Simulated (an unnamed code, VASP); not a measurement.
**One calculation of HfO2, two programs**

```xyz
6
Lattice="3.6043 0.0000 0.0000 0.0000 3.6043 0.0000 0.1579 0.0000 5.2640" Properties=species:S:1:pos:R:3 pbc="T T T"
Hf    1.9279    1.8022    2.6341
Hf   -0.0468    0.0000   -0.0021
O     0.1147    1.8022    3.6486
O     1.9243    0.0000    4.2474
O     1.8616    0.0000    1.6194
O     0.0195    1.8022    1.0126
```

Change from the starting cell: shear of c along a, cell held, atoms relaxed: +3.0 %.

Alike in both runs: functional PBE; k mesh 6 × 6 × 4; occupations gaussian, width 0.02 eV; no spin polarisation.

The unnamed code relaxed the structure, and its values are those at the end. VASP's run is a single point on that final structure, the one shown.

```csv
,VASP,unnamed code
version,VASP 6.6.1,unnamed code
potentials or method,"VASP PAW PBE potentials, release 64 (Hf_pv, O)","scalar-relativistic, plane waves, PAW"
plane-wave cutoff (eV),520,420
valence electrons in the cell,44,76
```

|  | VASP | unnamed code | unnamed code less VASP |
| --- | --- | --- | --- |
| gap on the k mesh at the Fermi level (eV) | 4.68 | 4.71 | +0.029 |
| least direct gap on the mesh (eV) | 4.74 | 4.77 | +0.023 |
| pressure (GPa) | -2.7 | 0.4 | +3.14 |
| rms of the force components (eV/Å) | 0.025 | 0.000 | -0.0245 |

With one functional, cell and mesh, what is left measures potentials, basis and numerics. VASP's potentials hold 44 valence electrons a cell and the unnamed code's 76, so a difference there can come from the potentials and not from the codes. The unnamed code's warnings: stress scf threshold loose.

Neither program's run includes spin-orbit coupling.

Time and hardware:

|  | unnamed code | VASP |
| --- | --- | --- |
| wall time | 58 s | not given |
| run on | 1 thread | 1 core |
| processor | Arm Neoverse V2 | Intel Xeon 8259CL |
| launch command | `dft run input.yaml --threads 1 --pin off --max-ram 2560MiB --backend cpu --events-out ev --progress --plain --runs-dir out` | `mpirun -np 1 vasp_std > vasp.out` |

Each time is that of a single run on a shared host, so it is rough. The unnamed code's time covers its whole relaxation, of 6 steps. The unnamed code was a development build. These times show the scale of the cost.
